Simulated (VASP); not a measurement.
Write the native input for VASP 6.6.1 that does the following.

```yaml
Task: relaxation of cell and atoms
Functional: PBE
Potentials_or_basis: VASP PAW PBE potentials, release 64 (Cs_sv, Tl_d)
Cutoff: 600 eV
k_mesh: 12 × 12 × 12
Occupations: gaussian, width 0.1 eV
Spin: no spin polarisation
Dipole_correction: no
Further_INCAR_settings: ALGO = Fast; EDIFF = 1e-06; IBRION = 2; EDIFFG = -0.01; NSW = 100; ISIF = 3
```

The structure of CsTl lies in POSCAR:

```
CsTl
1.0
    4.5226712400      0.0000000000      0.0000000000
    0.0000000000      4.5226712400      0.0000000000
    0.0000000000      0.0000000000      4.5226712400
Cs Tl
1 1
Direct
    0.5000000000      0.5000000000      0.5000000000
    0.0000000000      0.0000000000      0.0000000000
```

The cell was generated, and may not be a known phase.

One way to write it, as run:

INCAR

```
  ALGO = Fast
  EDIFF = 1E-6
  EDIFFG = -0.01
  ENCUT = 600
  GGA = PE
  IBRION = 2
  ISIF = 3
  ISMEAR = 0
  LASPH = T
  LCHARG = F
  LREAL = F
  LWAVE = F
  NELM = 100
  NSW = 100
  PREC = Accurate
  SIGMA = 0.1
```

KPOINTS

```
k-points
0
Gamma
  12 12 12
```

Potentials or basis: VASP PAW PBE potentials, release 64 (Cs_sv, Tl_d).

Run with:

```bash
$ cat potpaw_PBE.64/Cs_sv/POTCAR potpaw_PBE.64/Tl_d/POTCAR > POTCAR
$ mpirun -np 1 vasp_std > vasp.out
```

It gave:

| Item | Value |
| --- | --- |
| Relaxed volume | 50.80 Å³/atom |
| Relaxed cell | a = 4.666 Å, b = 4.666 Å, c = 4.666 Å, α = 90.00°, β = 90.00°, γ = 90.00° |
| Space group after relaxing (to 0.1 Å) | Pm-3m (No. 221) |
| Energy gained by relaxing | 10.6 meV/atom |
| Ionic steps | 4 |
| Pressure after relaxing | 0.0 GPa |
| Band gap on the k mesh | zero (bands 11 and 12 overlap by 2.64 eV) |

Caveat: spin-orbit coupling is left out, which moves the levels of the heavy elements.

Run time: 2.4 min on 1 thread of Intel(R) Xeon(R) Platinum 8488C (Sapphire Rapids), with other jobs on the host, peak memory 0.33 GiB.
